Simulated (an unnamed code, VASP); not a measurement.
# One calculation of Ni, two programs

Contents of INCAR:

```
  PREC = Accurate
  ENCUT = 520
  EDIFF = 1E-6
  ISMEAR = 0
  SIGMA = 0.15
  LREAL = False
  LASPH = True
  NELM = 150
  ALGO = Fast
  ISIF = 2
  LWAVE = False
  LCHARG = True
  ISPIN = 2
  MAGMOM = 0.64 0.64
  LORBIT = 11
  LMAXMIX = 4
  GGA = PE
  LELF = True
  LVHAR = True
  NBANDS = 21
```

Contents of KPOINTS:

```
Automatic mesh
0
Gamma
  14 14 8
```

File POSCAR:

```
Ni
1.0
   -1.5202554125      1.5369312596      1.5746739712
    1.4019791206     -1.1614895130      1.0809559328
    2.9209555616      2.6971418012      0.2571654548
Ni
2
Direct
   -0.0058374805      0.0518061945      0.0029474140
    0.5058374805      0.4481938055      0.4970525860
```

Input for the unnamed code:

```yaml
crystal:
  lattice:
    - [-1.5202554125, 1.5369312596, 1.5746739712]
    - [1.4019791206, -1.161489513, 1.0809559328]
    - [2.9209555616, 2.6971418012, 0.2571654548]
  atoms:
    - { symbol: Ni, position: [-0.0058374805, 0.0518061945, 0.002947414], spin: 0.64 }
    - { symbol: Ni, position: [0.5058374805, 0.4481938055, 0.497052586], spin: 0.64 }
basis:
  ecutwfc: 420
kpoints:
  mp_grid: { grid: [14, 14, 8] }
hamiltonian:
  xc: pbe
scf:
  occupations: { method: gaussian, width: 0.15 }
output:
  forces: true
  stress: true
  eigenvalues: true
  populations: true
magnetization:
  spin_polarized: true
```

Change from the starting cell: all atoms moved at random, sigma 0.1 Å a component, cell strained at random, sigma 0.1.

Alike in both runs: task single point; functional PBE; k mesh 14 × 14 × 8; occupations gaussian, width 0.15 eV; collinear spin.

```csv
,VASP,unnamed code
version,VASP 6.6.1,unnamed code
potentials or method,"VASP PAW PBE potentials, release 64 (Ni)","scalar-relativistic, plane waves, PAW"
plane-wave cutoff (eV),520,420
valence electrons in the cell,20,36
```

|  | VASP | unnamed code | unnamed code less VASP |
| --- | --- | --- | --- |
| gap on the k mesh at the Fermi level (eV) | none | none | - |
| pressure (GPa) | 29.7 | 30.3 | +0.58 |
| traceless stress, the component that is largest in VASP (GPa) | -37.53 | -38.19 | -0.659 |
| rms of the force components (eV/Å) | 0.236 | 0.241 | +0.0051 |
| net moment per atom (μB) | 0.48 | 0.50 | +0.012 |
| size of the moment on the site where the two differ most (μB) | 0.48 | 0.51 | +0.027 |

Site moments also hang on the region over which each program counts them. Atom by atom the forces differ by 0.005 eV/Å (rms over components). A gap of «none» marks a metal or a gap that the smearing closes. Both programs put the cell under a high pressure, so it lies far from rest at this level. VASP's potentials hold 20 valence electrons a cell and the unnamed code's 36, so a difference there can come from the potentials and not from the codes.

Time and hardware:

- unnamed code: 69 s of wall time on 1 thread of an Arm Neoverse V2, started by `dft run input.yaml --threads 1 --pin off --max-ram 2560MiB --backend cpu --events-out ev --progress --plain --runs-dir out`.

Each run was timed once on a host shared with other jobs, which can slow it. A time includes anything else that the run computed. The unnamed code was a development build.
